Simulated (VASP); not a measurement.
# LiFeN (P-6m2) in VASP: single point with PBE+U

Aim: the single point of LiFeN with PBE+U.

Everything below comes from runs of VASP 6.6.1. Logs are shortened: lines on timing, memory, paths and dates and some standing lists are left out, and cuts for length are marked.

### Step 1. The cell of the first run

Symmetry: P-6m2, No. 187, hexagonal system. The conventional cell has a = 3.101 Å, b = 3.101 Å, c = 4.145 Å, α = 90.00°, β = 90.00°, γ = 120.00°. Within 2.8 Å of Li (site symmetry -6m2) lie 2 N at 2.07 Å and 6 Fe at 2.74 Å. Fe (site symmetry -6m2) has 3 N at 1.79 Å within 2.4 Å. Within 2.4 Å of N (site symmetry -6m2) lie 3 Fe at 1.79 Å and 2 Li at 2.07 Å.

### Step 2. Single point, PBE+U, collinear spin, ferromagnetic start

File INCAR:

```
SYSTEM = LiFeN
  PREC = Accurate
  ENCUT = 750
  EDIFF = 1E-6
  ISMEAR = 1
  SIGMA = 0.0094
  LREAL = .FALSE.
  LASPH = .TRUE.
  NELM = 200
  ALGO = Normal
  ISIF = 2
  LWAVE = .FALSE.
  LCHARG = .TRUE.
  ISPIN = 2
  MAGMOM = 0 0.45 0
  LORBIT = 11
  LMAXMIX = 4
  LDAU = .TRUE.
  LDAUTYPE = 2
  LDAUL = -1 2 -1
  LDAUU = 0 4.8 0
  LDAUJ = 0 0 0
  LDAUPRINT = 1
  GGA = PE
  LELF = .TRUE.
  LVHAR = .TRUE.
  NBANDS = 19
  GGA_COMPAT = .FALSE.
```

File KPOINTS:

```
regular mesh
0
G
  3 3 1
  0 0 0
```

File POSCAR:

```
LiFeN
1.0
    3.1006003459      0.0000000000      0.0000000000
   -1.5503001730      2.6851986665      0.0000000000
    0.0000000000      0.0000000000      4.1453390000
Li Fe N
1 1 1
Direct
    0.3333333333      0.6666666667      0.0000000000
    0.6666666667      0.3333333333      0.5000000000
    0.3333333333      0.6666666667      0.5000000000
```

Potentials or basis: VASP PAW PBE potentials, release 64 (Li_sv, Fe, N).

Started as:

```console
cat potpaw_PBE.64/Li_sv/POTCAR potpaw_PBE.64/Fe/POTCAR potpaw_PBE.64/N/POTCAR > POTCAR
mpirun -np 1 vasp_std > vasp.out
```

OUTCAR:

```text
SYSTEM = LiFeN
   PREC = Accurate
   ENCUT = 750
   EDIFF = 1E-6
   ISMEAR = 1
   LREAL = .FALSE.
   LASPH = .TRUE.
   NELM = 200
   ISIF = 2
   ISPIN = 2
   LORBIT = 11
   GGA = PE

 ion  position               nearest neighbor table
   1  0.333  0.667  0.000-   3 2.07   3 2.07   2 2.74   2 2.74   2 2.74   2 2.74   2 2.74   2 2.74

   2  0.667  0.333  0.500-   3 1.79   3 1.79   3 1.79   1 2.74   1 2.74   1 2.74   1 2.74   1 2.74
                             1 2.74
   3  0.333  0.667  0.500-   2 1.79   2 1.79   2 1.79   1 2.07   1 2.07

  LATTYP: Found a hexagonal cell.
 ALAT       =     3.1006003459
 C/A-ratio  =     1.3369472159

  Lattice vectors:

 A1 = (   3.1006003459,   0.0000000000,   0.0000000000)
 A2 = (  -1.5503001730,   2.6851986665,   0.0000000000)
 A3 = (   0.0000000000,   0.0000000000,   4.1453390000)

Analysis of symmetry for initial positions (statically):
=====================================================================
 Subroutine PRICEL returns:
 Original cell was already a primitive cell.

 Routine SETGRP: Setting up the symmetry group for a
 hexagonal supercell.

 Subroutine GETGRP returns: Found 12 space group operations
 (whereof 12 operations were pure point group operations)
 out of a pool of 24 trial point group operations.

The static configuration has the point symmetry D_3h.

Analysis of symmetry for dynamics (positions and initial velocities):
=====================================================================
 Subroutine PRICEL returns:
 Original cell was already a primitive cell.

 Routine SETGRP: Setting up the symmetry group for a
 hexagonal supercell.

 Subroutine GETGRP returns: Found 12 space group operations
 (whereof 12 operations were pure point group operations)
 out of a pool of 24 trial point group operations.

The dynamic configuration has the point symmetry D_3h.

Analysis of structural, dynamic, and magnetic symmetry:
=====================================================================
 Subroutine PRICEL returns:
 Original cell was already a primitive cell.

 Routine SETGRP: Setting up the symmetry group for a
 hexagonal supercell.

 Subroutine GETGRP returns: Found 12 space group operations
 (whereof 12 operations were pure point group operations)
 out of a pool of 24 trial point group operations.

The overall configuration has the point symmetry D_3h.

 Subroutine INISYM returns: Found 12 space group operations
 (whereof 12 operations are pure point group operations),
 and found     1 'primitive' translations

----------------------------------------------------------------------------------------

                                     Primitive cell

  volume of cell :      34.5130

  direct lattice vectors                    reciprocal lattice vectors
     3.100600346  0.000000000  0.000000000     0.322518186  0.186205962  0.000000000
    -1.550300173  2.685198666  0.000000000     0.000000000  0.372411923  0.000000000
     0.000000000  0.000000000  4.145339000     0.000000000  0.000000000  0.241234794

  length of vectors
     3.100600346  3.100600346  4.145339000     0.372411923  0.372411923  0.241234794

  position of ions in fractional coordinates (direct lattice)
     0.333333333  0.666666667  0.000000000
     0.666666667  0.333333333  0.500000000
     0.333333333  0.666666667  0.500000000

  ion indices of the primitive-cell ions
   primitive index   ion index
                 1           1
                 2           2
                 3           3

----------------------------------------------------------------------------------------

 KPOINTS: regular mesh

Automatic generation of k-mesh.
 Grid dimensions read from file:
 generate k-points for:    3    3    1
[... 59 lines left out ...]
   IALGO  =     38    algorithm
   IMIX   =      4    mixing-type and parameters
     AMIX     =   0.40;   BMIX     =  1.00
     AMIX_MAG =   1.60;   BMIX_MAG =  1.00
  volume/ion in A,a.u.               =      11.50        77.63
  Fermi-wavevector in a.u.,A,eV,Ry     =   1.267031  2.394342 21.842368  1.605369
  Thomas-Fermi vector in A             =   2.400201
   LORBIT       =     11    0 simple, 1 ext, 2 COOP (PROOUT), +10 PAW based schemes
 LDA+U is selected, type is set to LDAUTYPE =  2
   angular momentum for each species LDAUL =    -1    2   -1
   U (eV)           for each species LDAUU =   0.0  4.8  0.0
   J (eV)           for each species LDAUJ =   0.0  0.0  0.0
   GGA     = PE    functional components
   LHFCALC =     F    Hartree Fock is set to
   AEXX    =    0.0000 exact exchange contribution
   IVDW    =     0    specifies the selected vdW correction
   LEPSILON=     F    determine dielectric tensor
   LRPA    =     F    only Hartree local field effects (RPA)
 spin polarized calculation
 Methfessel and Paxton  Order N= 1 SIGMA  =   0.01
  energy-cutoff  :      750.00
  volume of cell :       34.51
 maximum number of plane-waves:      1620
 NGX is ok and might be reduce to    28

atom =   2  type =  2  l = 2

 onsite density matrix

spin component  1

  0.9994 -0.0000  0.0000 -0.0000  0.0000
 -0.0000  0.9854 -0.0000 -0.0000  0.0000
  0.0000 -0.0000  0.8590  0.0000 -0.0000
 -0.0000 -0.0000  0.0000  0.9854  0.0000
  0.0000  0.0000 -0.0000  0.0000  0.9994

spin component  2

  0.3517  0.0000  0.0000  0.0000  0.0000
  0.0000  0.0678  0.0000 -0.0000 -0.0000
  0.0000  0.0000  0.7189 -0.0000 -0.0000
  0.0000 -0.0000 -0.0000  0.0678 -0.0000
  0.0000 -0.0000 -0.0000 -0.0000  0.3517

 occupancies and eigenvectors

  o =  0.0678  v =  0.0000  0.0000  0.0000  0.0000  0.0000 -0.0000  0.8777 -0.0000  0.4791 -0.0000      0.0000  0.0000  0.0000  0.0000  0.0000  0.0000  0.0000  0.0000  0.0000  0.0000
  o =  0.0678  v =  0.0000  0.0000  0.0000  0.0000  0.0000 -0.0000 -0.4791 -0.0000  0.8777  0.0000      0.0000  0.0000  0.0000  0.0000  0.0000  0.0000  0.0000  0.0000  0.0000  0.0000
  o =  0.3517  v =  0.0000  0.0000  0.0000  0.0000  0.0000 -0.2112  0.0000  0.0000  0.0000  0.9774      0.0000  0.0000  0.0000  0.0000  0.0000  0.0000  0.0000  0.0000  0.0000  0.0000
  o =  0.3517  v =  0.0000  0.0000  0.0000  0.0000  0.0000 -0.9774 -0.0000  0.0000 -0.0000 -0.2112      0.0000  0.0000  0.0000  0.0000  0.0000  0.0000  0.0000  0.0000  0.0000  0.0000
  o =  0.7189  v =  0.0000  0.0000  0.0000  0.0000  0.0000 -0.0000  0.0000 -1.0000  0.0000  0.0000      0.0000  0.0000  0.0000  0.0000  0.0000  0.0000  0.0000  0.0000  0.0000  0.0000
  o =  0.8590  v = -0.0000  0.0000  1.0000 -0.0000  0.0000  0.0000  0.0000  0.0000  0.0000  0.0000      0.0000  0.0000  0.0000  0.0000  0.0000  0.0000  0.0000  0.0000  0.0000  0.0000
  o =  0.9854  v = -0.0000 -0.8780  0.0000 -0.4787 -0.0000  0.0000  0.0000  0.0000  0.0000  0.0000      0.0000  0.0000  0.0000  0.0000  0.0000  0.0000  0.0000  0.0000  0.0000  0.0000
  o =  0.9854  v =  0.0000  0.4787 -0.0000 -0.8780  0.0000  0.0000  0.0000  0.0000  0.0000  0.0000      0.0000  0.0000  0.0000  0.0000  0.0000  0.0000  0.0000  0.0000  0.0000  0.0000
  o =  0.9994  v =  0.8264  0.0000  0.0000 -0.0000 -0.5631  0.0000  0.0000  0.0000  0.0000  0.0000      0.0000  0.0000  0.0000  0.0000  0.0000  0.0000  0.0000  0.0000  0.0000  0.0000
  o =  0.9994  v =  0.5631 -0.0000  0.0000  0.0000  0.8264  0.0000  0.0000  0.0000  0.0000  0.0000      0.0000  0.0000  0.0000  0.0000  0.0000  0.0000  0.0000  0.0000  0.0000  0.0000

 number of electron      16.0000000 magnetization       3.5544748

 Free energy of the ion-electron system (eV)
  ---------------------------------------------------
  ext. energy  EPLUGINS =         0.00000000
  ---------------------------------------------------
  free energy    TOTEN  =       -16.57780133 eV

  energy without entropy =      -16.57780133  energy(sigma->0) =      -16.57780133

 E-fermi :   3.7866     XC(G=0): -10.1399

 val. band max:        3.7027602232   @ k =   0.3333   0.3333   0.0000
 cond. band min:       4.9527109403   @ k =   0.0000   0.0000   0.0000
 fundamental gap:      1.2499507171
 Fermi energy:         3.7865504610

 spin component 1

 k-point     1 :       0.0000    0.0000    0.0000
  band No.  band energies     occupation
      1     -41.8622      1.00000
      2     -11.8772      1.00000
      3      -4.3125      1.00000
      4      -4.3125      1.00000
      5      -1.5616      1.00000
      6      -1.5616      1.00000
[... 42 lines left out ...]
      5      -2.0123      1.00000
      6      -1.9822      1.00000
[... 11 lines left out ...]
     18      19.7012      0.00000
     19      23.5357      0.00000
 Fermi energy:         3.7865504610

 spin component 2

 k-point     1 :       0.0000    0.0000    0.0000
  band No.  band energies     occupation
      1     -41.8834      1.00000
      2     -11.3955      1.00000
      3      -0.7196      1.00000
      4      -0.7196      1.00000
      5      -0.0932      1.00000
      6       0.6544      1.00000
[... 43 lines left out ...]
      6       1.8433      1.00000
[... 11 lines left out ...]
     18      20.7938      0.00000
     19      25.1305      0.00000

------------------------ aborting loop because EDIFF is reached ----------------------------------------

  FORCE on cell =-STRESS in cart. coord.  units (eV):
  Direction    XX          YY          ZZ          XY          YZ          ZX
  --------------------------------------------------------------------------------------
  -------------------------------------------------------------------------------------
  Total        7.5486905      7.5486905     -4.6247841     -0.0000000      0.0000000      0.0000000
  in kB      350.4289146    350.4289146   -214.6939387     -0.0000000      0.0000000      0.0000000
  external PRESSURE =     162.0546302 kB  Pullay stress =       0.0000000 kB

 VOLUME and BASIS-vectors are now :
 -----------------------------------------------------------------------------
  energy-cutoff  :      750.00
  volume of cell :       34.51
      direct lattice vectors                 reciprocal lattice vectors
     3.100600346  0.000000000  0.000000000     0.322518186  0.186205962  0.000000000
    -1.550300173  2.685198666  0.000000000     0.000000000  0.372411923  0.000000000
     0.000000000  0.000000000  4.145339000     0.000000000  0.000000000  0.241234794

 POSITION                                       TOTAL-FORCE (eV/Angst)
 -----------------------------------------------------------------------------------
     -0.00000      1.79013      0.00000         0.000000     -0.000000      0.000000
      1.55030      0.89507      2.07267        -0.000000      0.000000      0.000000
     -0.00000      1.79013      2.07267         0.000000      0.000000      0.000000
 -----------------------------------------------------------------------------------
    total drift:                               -0.000000      0.000000     -0.000000

  FREE ENERGIE OF THE ION-ELECTRON SYSTEM (eV)
  ---------------------------------------------------
  free  energy   TOTEN  =       -16.5778013263 eV

  energy  without entropy=      -16.5778013263  energy(sigma->0) =      -16.57780133

 total charge

# of ion       s       p       d       tot
------------------------------------------
    1        2.005   0.096   0.000   2.101
    2        0.550   0.721   6.346   7.617
    3        1.254   2.533   0.000   3.787
--------------------------------------------------
tot          3.810   3.350   6.346  13.506

 magnetization (x)

# of ion       s       p       d       tot
------------------------------------------
    1       -0.006   0.001   0.000  -0.004
    2        0.045   0.117   3.266   3.428
    3        0.006   0.120   0.000   0.126
--------------------------------------------------
tot          0.045   0.239   3.266   3.550
```

Wall time 22 s (1 thread of Intel Xeon (Emerald Rapids), shared host); peak memory 0.2 GiB.

Results:

* Free energy: -16.5778 eV
* Pressure: 16.2 GPa
* Net moment: 3.55 μB per cell
* Site moments: Li -0.00; Fe +3.43; N +0.13 μB
* Valence electrons inside the program's atomic spheres: Li 2.10; Fe 7.62; N 3.79

Levels at points of the mesh, in eV from the Fermi level:
Spin up:
| k point | band 6 | band 7 | band 8 | band 9 | band 10 | band 11 | band 12 | band 13 | band 14 | band 15 |
| --- | --- | --- | --- | --- | --- | --- | --- | --- | --- | --- |
| (0.00, 0.00, 0.00) | -5.35 | -4.74 | -4.31 | 1.17 | 2.24 | 2.24 | 8.52 | 9.29 | 13.23 | 13.23 |
Spin down:
```
           k point  band 3  band 4  band 5  band 6  band 7  band 8  band 9  band 10
(0.00, 0.00, 0.00)   -4.51   -4.51   -3.88   -3.13    2.12    2.82    2.82     5.97
```

Eigenvalues of the final occupation matrices:
| site | spin | trace | eigenvalues |
| --- | --- | --- | --- |
| site 2 d | 1 | 4.83 | 0.86 0.99 0.99 1.00 1.00 |
| site 2 d | 2 | 1.56 | 0.07 0.07 0.35 0.35 0.72 |

Caveat: the k points lie up to 1.52 Å⁻¹ apart, too coarse for converged energies, forces and pressures; a cell with one magnetic atom can't hold antiferromagnetic order, which such compounds often take.
